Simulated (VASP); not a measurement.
# NaH in VASP: a series of runs, part 2 of 2

VASP 6.6.1. The steps go on from the part before.

**5. Single point, PBE**

File INCAR:

```
SYSTEM = NaH
PREC = Accurate ; ENCUT = 520
EDIFF = 1E-6 ; ISMEAR = 0
SIGMA = 0.05 ; LREAL = .False.
LASPH = .True. ; NELM = 100
ALGO = Normal ; ISIF = 2
LWAVE = .False. ; LCHARG = .False.
GGA = PE ; NBANDS = 11
```

File KPOINTS:

```
Automatic mesh
0
Gamma
  15 15 15
  0 0 0
```

File POSCAR:

```
NaH
1.0
    0.0000000000      2.4400000000      2.4400000000
    2.4400000000      0.0000000000      2.4400000000
    2.4400000000      2.4400000000      0.0000000000
Na H
1 1
Direct
   -0.0125970000      0.0013660000      0.0060060000
    0.5005580000      0.4984190000      0.5048660000
```

Potentials or basis: VASP PAW PBE potentials, release 64 (Na_pv, H).

Run with:

```bash
cat potpaw_PBE.64/Na_pv/POTCAR potpaw_PBE.64/H/POTCAR > POTCAR
mpirun -np 1 vasp_std > vasp.out
```

OUTCAR:

```text
SYSTEM = NaH
   PREC = Accurate
   ENCUT = 520
   EDIFF = 1E-6
   ISMEAR = 0
   LREAL = .False.
   LASPH = .True.
   NELM = 100
   ISIF = 2
   GGA = PE

 ion  position               nearest neighbor table
   1  0.987  0.001  0.006-
   2  0.501  0.498  0.505-

  LATTYP: Found a face centered cubic cell.
 ALAT       =     4.8800000000

  Lattice vectors:

 A1 = (   0.0000000000,   2.4400000000,   2.4400000000)
 A2 = (   2.4400000000,   0.0000000000,   2.4400000000)
 A3 = (   2.4400000000,   2.4400000000,   0.0000000000)

Analysis of symmetry for initial positions (statically):
=====================================================================
 Subroutine PRICEL returns:
 Original cell was already a primitive cell.

 Routine SETGRP: Setting up the symmetry group for a
 face centered cubic supercell.

 Subroutine GETGRP returns: Found  1 space group operations
 (whereof  1 operations were pure point group operations)
 out of a pool of 48 trial point group operations.

The static configuration has the point symmetry C_1 .

Analysis of symmetry for dynamics (positions and initial velocities):
=====================================================================
 Subroutine PRICEL returns:
 Original cell was already a primitive cell.

 Routine SETGRP: Setting up the symmetry group for a
 face centered cubic supercell.

 Subroutine GETGRP returns: Found  1 space group operations
 (whereof  1 operations were pure point group operations)
 out of a pool of 48 trial point group operations.

The dynamic configuration has the point symmetry C_1 .

 Subroutine INISYM returns: Found  1 space group operations
 (whereof  1 operations are pure point group operations),
 and found     1 'primitive' translations

----------------------------------------------------------------------------------------
[... 118 lines left out ...]
   GGA     = PE    functional components
   LHFCALC =     F    Hartree Fock is set to
   AEXX    =    0.0000 exact exchange contribution
   IVDW    =     0    specifies the selected vdW correction
   LEPSILON=     F    determine dielectric tensor
   LRPA    =     F    only Hartree local field effects (RPA)
 non-spin polarized calculation
 Gauss-broadening in eV      SIGMA  =   0.05
  energy-cutoff  :      520.00
  volume of cell :       29.05
 maximum number of plane-waves:       801
 NGX is ok and might be reduce to    28

 number of electron       7.9999999 magnetization

 Free energy of the ion-electron system (eV)
  ---------------------------------------------------
  ext. energy  EPLUGINS =         0.00000000
  ---------------------------------------------------
  free energy    TOTEN  =        -5.08542020 eV

  energy without entropy =       -5.08542020  energy(sigma->0) =       -5.08542020

 E-fermi :  -1.0189     XC(G=0):  -7.6720

 val. band max:       -1.2273231302   @ k =  -0.2667   0.4667   0.2667
 cond. band min:       2.5909910291   @ k =  -0.4667   0.0000   0.0667
 fundamental gap:      3.8183141593
 Fermi energy:        -1.0189106837

 k-point     1 :       0.0000    0.0000    0.0000
  band No.  band energies     occupation
      1     -23.3594      2.00000
      2     -23.3592      2.00000
      3     -23.3591      2.00000
      4      -4.7403      2.00000
      5       8.9553      0.00000
      6      14.1722      0.00000
      7      14.1752      0.00000
      8      14.1800      0.00000
      9      14.9687      0.00000
     10      14.9744      0.00000
     11      14.9833      0.00000
[... 309 lines left out ...]
 k-point    24 :       0.0000    0.0000    0.4000
  band No.  band energies     occupation
      1     -23.4357      2.00000
      2     -23.3687      2.00000
      3     -23.3686      2.00000
      4      -2.4917      2.00000
      5       3.2372      0.00000
      6       9.4770      0.00000
      7      12.0917      0.00000
      8      12.0964      0.00000
      9      15.0476      0.00000
     10      15.0483      0.00000
     11      17.4386      0.00000

 [... further k-points ...]

------------------------ aborting loop because EDIFF is reached ----------------------------------------

  FORCE on cell =-STRESS in cart. coord.  units (eV):
  Direction    XX          YY          ZZ          XY          YZ          ZX
  --------------------------------------------------------------------------------------
  -------------------------------------------------------------------------------------
  Total       -0.1245466     -0.1204006     -0.1217096      0.0002150     -0.0008328      0.0003985
  in kB       -6.8681990     -6.6395683     -6.7117506      0.0118543     -0.0459269      0.0219772
  external PRESSURE =      -6.7398393 kB  Pullay stress =       0.0000000 kB

 VOLUME and BASIS-vectors are now :
 -----------------------------------------------------------------------------
  energy-cutoff  :      520.00
  volume of cell :       29.05
      direct lattice vectors                 reciprocal lattice vectors
     0.000000000  2.440000000  2.440000000    -0.204918033  0.204918033  0.204918033
     2.440000000  0.000000000  2.440000000     0.204918033 -0.204918033  0.204918033
     2.440000000  2.440000000  0.000000000     0.204918033  0.204918033 -0.204918033

 POSITION                                       TOTAL-FORCE (eV/Angst)
 -----------------------------------------------------------------------------------
      0.01799      2.42392      2.41260        -0.007668      0.022693      0.019202
      2.44802      2.45323      2.43750         0.007668     -0.022693     -0.019202
 -----------------------------------------------------------------------------------
    total drift:                               -0.000008      0.000025     -0.000041

  FREE ENERGIE OF THE ION-ELECTRON SYSTEM (eV)
  ---------------------------------------------------
  free  energy   TOTEN  =        -5.0854202024 eV

  energy  without entropy=       -5.0854202024  energy(sigma->0) =       -5.08542020
```

OSZICAR:

```text
N       E                     dE             d eps       ncg     rms          rms(c)
DAV:   1     0.348674322537E+02    0.34867E+02   -0.44849E+03 37318   0.781E+02
DAV:   2    -0.422791684667E+01   -0.39095E+02   -0.38395E+02 38770   0.190E+02
DAV:   3    -0.550240919401E+01   -0.12745E+01   -0.12727E+01 44815   0.326E+01
DAV:   4    -0.551086648272E+01   -0.84573E-02   -0.84564E-02 42679   0.266E+00
DAV:   5    -0.551094239256E+01   -0.75910E-04   -0.75909E-04 42695   0.260E-01    0.317E+00
DAV:   6    -0.517108211001E+01    0.33986E+00   -0.33777E-01 43102   0.272E+00    0.146E+00
DAV:   7    -0.508055786701E+01    0.90524E-01   -0.32652E-01 42131   0.210E+00    0.355E-01
DAV:   8    -0.508551477924E+01   -0.49569E-02   -0.10344E-02 40226   0.941E-01    0.695E-02
DAV:   9    -0.508542786087E+01    0.86918E-04   -0.12109E-03 44636   0.358E-01    0.229E-02
DAV:  10    -0.508541627145E+01    0.11589E-04   -0.65048E-05 41460   0.504E-02    0.448E-03
DAV:  11    -0.508542016444E+01   -0.38930E-05   -0.63846E-06 42386   0.112E-02    0.313E-03
DAV:  12    -0.508542020238E+01   -0.37937E-07   -0.22269E-07 26800   0.325E-03
   1 F= -.50854202E+01 E0= -.50854202E+01  d E =-.564893E-11
```

Run time: 7.4 min. Hardware: 1 thread of Oxide Virtual Turin-like, shared host; peak memory 0.53 GiB.

What came out:

```
Free energy            : -5.0854 eV
Pressure               : -0.7 GPa
Largest force          : 0.031 eV/Å
Band gap on the k mesh : 3.82 eV (least direct gap 4.61 eV)
```

Forces on the atoms (eV/Å):
```
Na  -0.008  0.023  0.019
H    0.008 -0.023 -0.019
```

**6. Summary**

```tsv
task	level	potentials or basis	cell	k mesh	cutoff (eV)	smearing	dipole correction	tolerance level	purpose	passes	gap on the mesh (eV)	pressure (GPa)	largest force (eV/Å)
single point	LDA	VASP PAW LDA potentials, release 64 (Na_pv, H)	a = 3.451 Å, angles 60.0°, 2 atoms, atomic positions A	9 × 9 × 9	500	gaussian 0.1 eV	no	-	-	-	3.67	-2.7	-
relaxation of cell and atoms	PBE	VASP PAW PBE potentials, release 64 (Na_pv, H)	relaxed from a = 3.474 Å, angles 60.0°, 2 atoms, atomic positions A	10 × 10 × 10	690	gaussian 0.03 eV	-	tight	cell	3	3.78	0.0	-
single point	PBE	VASP PAW PBE potentials, release 64 (Na_pv, H)	a = 3.451 Å, angles 60.0°, 2 atoms, atomic positions B	13 × 13 × 13	520	methfessel-paxton 0.05 eV	no	-	-	-	3.86	-0.7	0.03
single point	PBE	VASP PAW PBE potentials, release 64 (Na_pv, H)	a = 3.451 Å, angles 60.0°, 2 atoms, atomic positions B	15 × 15 × 15	520	gaussian 0.05 eV	no	-	-	-	3.82	-0.7	0.03
```

Alike in all rows: no spin polarisation.

Caveats: an odd mesh through Γ misses points on the zone boundary, where band edges can lie (at least some runs).

Total energies depend on the potentials used, so only differences within one code and one set of settings carry meaning.
